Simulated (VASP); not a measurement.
Wanted: the native input for a VASP 6.6.1 run.

| Item | Value |
| --- | --- |
| Task | single point |
| Functional | PBE |
| Potentials or basis | VASP PAW PBE potentials, release 64 (Ga_d, N) |
| Cutoff | 520 eV |
| k mesh | 9 × 7 × 1 |
| Occupations | gaussian, width 0.05 eV |
| Spin | no spin polarisation |
| Dipole correction | yes |
| Further INCAR settings | LREAL = Auto; ALGO = Normal; EDIFF = 1e-06; NBANDS = 106 |

The structure of GaN lies in POSCAR:

```
GaN
1.0
    3.1869311219      0.0000000000      0.0000000000
    0.0000000000      4.5070012150      0.0000000000
    0.0000000000      0.0000000000     29.3411900487
Ga N
10 10
Direct
    0.0000000000      0.0000000000      0.2556133540
    0.5000000000      0.5000000000      0.3099214976
    0.0000000000      0.0000000000      0.3642296411
    0.5000000000      0.5000000000      0.4185377847
    0.0000000000      0.0000000000      0.4728459282
    0.5000000000      0.5000000000      0.5271540718
    0.0000000000      0.0000000000      0.5814622153
    0.5000000000      0.5000000000      0.6357703589
    0.0000000000      0.0000000000      0.6900785024
    0.5000000000      0.5000000000      0.7443866460
    0.0000000000      0.2500000000      0.3099214976
    0.5000000000      0.7500000000      0.2556133540
    0.0000000000      0.2500000000      0.4185377847
    0.5000000000      0.7500000000      0.3642296411
    0.0000000000      0.2500000000      0.5271540718
    0.5000000000      0.7500000000      0.4728459282
    0.0000000000      0.2500000000      0.6357703589
    0.5000000000      0.7500000000      0.5814622153
    0.0000000000      0.2500000000      0.7443866460
    0.5000000000      0.7500000000      0.6900785024
```

The input as run:

INCAR

```
SYSTEM = GaN
ALGO = Normal
DIPOL = 0.5 0.5 0.500
EDIFF = 1E-6
ENCUT = 520
GGA = PE
IDIPOL = 3
ISIF = 2
ISMEAR = 0
LASPH = .True.
LCHARG = .False.
LDIPOL = .True.
LREAL = Auto
LWAVE = .False.
NBANDS = 106
NELM = 80
PREC = Accurate
SIGMA = 0.05
```

KPOINTS

```
k-points
0
Gamma
  9 7 1
  0 0 0
```

Potentials or basis: VASP PAW PBE potentials, release 64 (Ga_d, N).

Command:

```console
$ cat potpaw_PBE.64/Ga_d/POTCAR potpaw_PBE.64/N/POTCAR > POTCAR
$ mpirun -np 1 vasp_std > vasp.out
```

Results of the run:

```yaml
Largest_force: 2.634 eV/Å
Band_gap_on_the_k_mesh: 0.91 eV
```

It took 50 min on 1 thread of Oxide Virtual Turin-like Processor (shared host), peak memory 0.75 GiB.
